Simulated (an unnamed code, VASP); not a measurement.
Al5CrN6: VASP beside the unnamed code

```
Al Cr N
1.0
     3.29285    0.00000    0.00000
     0.00000    3.29285    0.00000
     0.00000    0.00000   13.97037
Al Cr N
5 1 6
Direct
  0.00000 0.00000 0.83333
  0.00000 0.00000 0.16667
  0.50000 0.50000 0.33333
  0.00000 0.00000 0.50000
  0.50000 0.50000 0.66667
  0.50000 0.50000 0.00000
  0.00000 0.00000 0.00000
  0.50000 0.50000 0.16667
  0.00000 0.00000 0.33333
  0.50000 0.50000 0.50000
  0.00000 0.00000 0.66667
  0.50000 0.50000 0.83333
```

Alike in both runs: task single point; functional PBE; k mesh 6 × 6 × 2; occupations gaussian, width 0.1 eV; collinear spin.

```csv
,VASP,unnamed code
version,VASP 6.6.1,unnamed code
potentials or method,"VASP PAW PBE potentials, release 64 (Al, Cr_pv, N), cutoff 600 eV","scalar-relativistic, plane waves, PAW"
valence electrons in the cell,57,59
```

|  | VASP | unnamed code | unnamed code less VASP |
| --- | --- | --- | --- |
| gap on the k mesh at the Fermi level (eV) | none | none | - |
| rms of the force components (eV/Å) | 0.068 | 0.066 | -0.0021 |
| net moment per atom (μB) | 0.25 | 0.25 | 0.000 |
| size of the moment on the site where the two differ most (μB) | 2.99 | 2.77 | -0.227 |

Site moments also hang on the region over which each program counts them. Atom by atom the forces differ by 0.002 eV/Å (rms over components). A gap of «none» marks a metal or a gap that the smearing closes. VASP's potentials hold 57 valence electrons a cell and the unnamed code's 59, so a difference there can come from the potentials and not from the codes.

Run times:

|  | VASP | unnamed code |
| --- | --- | --- |
| wall time | not given | 64 s |
| run on | 1 core | 1 thread |
| processor | Intel Xeon 8259CL | Intel Xeon at 2.5 GHz (Skylake/Cascade Lake) |
| launch command | `mpirun -np 1 vasp_std > vasp.out` | `dft run input.yaml --threads 1 --pin off --max-ram 2560MiB --backend cpu --events-out ev --progress --plain --runs-dir out` |

Each time is that of a single run on a shared host, so it is rough. A run may also have computed things that aren't shown. The unnamed code was a development build.
